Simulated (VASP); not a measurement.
A run of VASP 6.6.1:

File INCAR:

```
SYSTEM = InP
ALGO     = Normal         ! electronic algorithm
DIPOL    = 0.5 0.5 0.500
EDIFF    = 1E-6           ! SCF threshold, eV
ENCUT    = 520            ! plane-wave cutoff, eV
GGA      = PS             ! functional
IDIPOL   = 3            
ISIF     = 2              ! what is computed and relaxed
ISMEAR   = 0              ! smearing method
LASPH    = .TRUE.         ! aspherical terms in the spheres
LCHARG   = .TRUE.         ! write CHGCAR
LDIPOL   = .TRUE.       
LELF     = .TRUE.         ! ELF
LREAL    = .FALSE.        ! projectors in reciprocal space
LVACPOTAV= .TRUE.       
LVHAR    = .TRUE.       
LWAVE    = .FALSE.        ! write WAVECAR
NBANDS   = 46             ! bands
NELM     = 100            ! most SCF steps
PREC     = Accurate       ! precision mode
SIGMA    = 0.05           ! smearing width, eV
```

KPOINTS

```
k-points
0
G
  8 8 1
  0 0 0
```

Contents of POSCAR:

```
InP
1.0
    4.1565024009      0.0000000000      0.0000000000
    0.0000000000      4.1565024009      0.0000000000
    0.0000000000      0.0000000000     25.2868186180
P In
4 4
Direct
    0.0000000000      0.5000000000      0.2965972159
    0.5000000000      0.0000000000      0.4128273782
    0.0000000000      0.5000000000      0.5290575406
    0.5000000000      0.0000000000      0.6452877030
    0.5000000000      0.5000000000      0.3547122970
    0.0000000000      0.0000000000      0.4709424594
    0.5000000000      0.5000000000      0.5871726218
    0.0000000000      0.0000000000      0.7034027841
```

Potentials or basis: VASP PAW PBE potentials, release 64 (P, In_d).

Run with:

```sh
$ cat potpaw_PBE.64/P/POTCAR potpaw_PBE.64/In_d/POTCAR > POTCAR
$ mpirun -np 1 vasp_std > vasp.out
```

Hardware: 1 thread of Intel(R) Xeon(R) 6975P-C (Granite Rapids), with other jobs on the host.

Q: How long does it take, and how much memory?

A: It took 10 min on 1 thread of Intel(R) Xeon(R) 6975P-C (Granite Rapids), with other jobs on the host, peak memory 0.66 GiB. Counts: scf iterations 31, k points 25.
